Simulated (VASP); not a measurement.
Input of a VASP 6.6.1 run:

Contents of INCAR:

```
SYSTEM = SiGe5
PREC = Accurate
ENCUT = 500
EDIFF = 1E-6
ISMEAR = 0
SIGMA = 0.2
LREAL = .False.
LASPH = .True.
NELM = 120
ALGO = Normal
ISIF = 2
LWAVE = .False.
LCHARG = .True.
GGA = PE
LELF = .True.
LVHAR = .True.
NBANDS = 46
GGA_COMPAT = .False.
```

The input KPOINTS:

```
regular mesh
0
Gamma
  4 4 3
  0 0 0
```

POSCAR

```
SiGe5
1.0
    4.8809559200      0.0000000000      0.0000000000
    0.0000000000      4.8809559200      0.0000000000
    0.0000000000      0.0000000000      5.3910807512
Si Ge
1 5
Direct
    0.5000000000      0.5000000000      0.0000000000
    0.0000000000      0.5000000000      0.0335283200
    0.5000000000      0.0000000000      0.9664716800
    0.5000000000      0.5000000000      0.5000000000
    0.0000000000      0.0000000000      0.2633757130
    0.0000000000      0.0000000000      0.7366242870
```

Potentials or basis: VASP PAW PBE potentials, release 64 (Si, Ge_d).

Command:

```bash
$ cat potpaw_PBE.64/Si/POTCAR potpaw_PBE.64/Ge_d/POTCAR > POTCAR
$ mpirun -np 1 vasp_std > vasp.out
```

(1) What does it give for the largest force?

(2) What does it give for the pressure?

(3) What does it give for the band gap on the k mesh?

## Answers

(1) 0.025 eV/Å.

(2) 0.0 GPa.

(3) zero (bands 37 and 38 overlap by 1.91 eV).

Caveat: the k points lie up to 0.39 Å⁻¹ apart, too coarse for converged energies and pressures of a metal.

Time and hardware: the PBE single point behind this (6 atoms in its input) took 80 s on one MPI rank of Intel Xeon 8481C. The host was shared with other jobs, which can slow a run.
